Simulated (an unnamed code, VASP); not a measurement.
SiI: VASP beside the unnamed code

```
Si I
1.0
     0.00000    3.03462    3.03462
     3.03462    0.00000    3.03462
     3.03462    3.03462    0.00000
Si I
1 1
Direct
  0.00000 0.00000 0.00000
  0.25000 0.25000 0.25000
```

Alike in both runs: task relaxation of cell and atoms; functional LDA; k mesh 8 × 8 × 8; no spin polarisation.

|  | VASP | unnamed code |
| --- | --- | --- |
| version | VASP 6.6.1 | unnamed code |
| potentials or method | VASP PAW LDA potentials, release 64 (Si, I), cutoff 500 eV | PAW plane waves |
| occupations | fermi-dirac, width 0.1 eV | fermi-dirac |
| valence electrons in the cell | 11 | 21 |

|  | VASP | unnamed code | unnamed code less VASP |
| --- | --- | --- | --- |
| gap on the k mesh at the Fermi level, each at its own relaxed structure (eV) | none | none | - |
| relaxed volume (Å³/atom) | 37.50 | 37.51 | +0.005 |
| relaxed cell length with the largest relative difference (Å) | 4.734 | 4.734 | +0.0002 |

LDA's correlation is that of Perdew and Zunger in VASP and of Perdew and Wang (1992) in the unnamed code. A gap of «none» marks a metal or a gap that the smearing closes. VASP's potentials hold 11 valence electrons a cell and the unnamed code's 21, so a difference there can come from the potentials and not from the codes.

Neither program's run includes spin-orbit coupling. Noted on VASP's run: the volume moved by over 15 %.
